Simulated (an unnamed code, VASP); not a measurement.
Two plane-wave programs on Y3AlN4

Contents of INCAR:

```
SYSTEM = Y3AlN4
  ALGO = Normal
  EDIFF = 1E-7
  EDIFFG = -0.04
  ENCUT = 600
  GGA = PE
  IBRION = 2
  ISIF = 3
  ISMEAR = 0
  LASPH = .TRUE.
  LCHARG = .FALSE.
  LREAL = .FALSE.
  LWAVE = .FALSE.
  NELM = 100
  NSW = 90
  PREC = Accurate
  SIGMA = 0.1
```

File KPOINTS:

```
k-points
0
G
  6 6 2
  0 0 0
```

POSCAR

```
Y3AlN4
1.0
    3.5636893500      0.0000000000      0.0000000000
    0.0000000000      3.5636893500      0.0000000000
    0.0000000000      0.0000000000     10.0796356100
Y Al N
3 1 4
Direct
    0.5000000000      0.5000000000      0.2500000000
    0.0000000000      0.0000000000      0.5000000000
    0.5000000000      0.5000000000      0.7500000000
    0.0000000000      0.0000000000      0.0000000000
    0.0000000000      0.0000000000      0.2500000000
    0.5000000000      0.5000000000      0.5000000000
    0.0000000000      0.0000000000      0.7500000000
    0.5000000000      0.5000000000      0.0000000000
```

Input for the unnamed code:

```yaml
crystal:
  lattice:
    - [3.56368935, 0.0, 0.0]
    - [0.0, 3.56368935, 0.0]
    - [0.0, 0.0, 10.07963561]
  atoms:
    - { symbol: "Y", position: [0.5, 0.5, 0.25] }
    - { symbol: "Y", position: [0.0, 0.0, 0.5] }
    - { symbol: "Y", position: [0.5, 0.5, 0.75] }
    - { symbol: Al, position: [0.0, 0.0, 0.0] }
    - { symbol: "N", position: [0.0, 0.0, 0.25] }
    - { symbol: "N", position: [0.5, 0.5, 0.5] }
    - { symbol: "N", position: [0.0, 0.0, 0.75] }
    - { symbol: "N", position: [0.5, 0.5, 0.0] }
basis:
  ecutwfc: 420
kpoints:
  mp_grid: { grid: [6, 6, 2] }
hamiltonian:
  xc: pbe
scf:
  occupations: { method: gaussian, width: 0.1 }
  lower_state_search: "off"
output:
  forces: true
  stress: true
  eigenvalues: true
relax:
  adjacent_minimum: "off"
  f_tol: 0.04
  max_steps: 70
  cell: { stress_tol: 0.4 }
```

Alike in both runs: task relaxation of cell and atoms; functional PBE; k mesh 6 × 6 × 2; occupations gaussian, width 0.1 eV; no spin polarisation.

|  | VASP | unnamed code |
| --- | --- | --- |
| version | VASP 6.6.1 | unnamed code |
| potentials or method | VASP PAW PBE potentials, release 64 (Y_sv, Al, N), cutoff 600 eV | scalar-relativistic, plane waves, PAW |
| valence electrons in the cell | 56 | 56 |

```csv
,VASP,unnamed code,unnamed code less VASP
"gap on the k mesh at the Fermi level, each at its own relaxed structure (eV)",0.28,0.28,-0.003
relaxed volume (Å³/atom),13.57,13.59,+0.020
relaxed length of the cell vector where the two differ most in proportion (Å),3.404,3.408,+0.0036
```

Noted on VASP's run: the volume moved by over 15 %.

Time and hardware:

|  | unnamed code | VASP |
| --- | --- | --- |
| wall time | 40 s | not given |
| run on | 1 thread | 1 core |
| processor | Intel Xeon Platinum 8488C (Sapphire Rapids) | Intel Xeon Platinum 8488C (Sapphire Rapids) |
| launch command | `dft run input.yaml --threads 1 --pin off --max-ram 2560MiB --backend cpu --events-out ev --progress --plain --runs-dir out` | `mpirun -np 1 vasp_std > vasp.out` |

Each run was timed once on a host shared with other jobs, which can slow it. The unnamed code's time covers its whole relaxation, of 9 steps. The unnamed code was a development build.
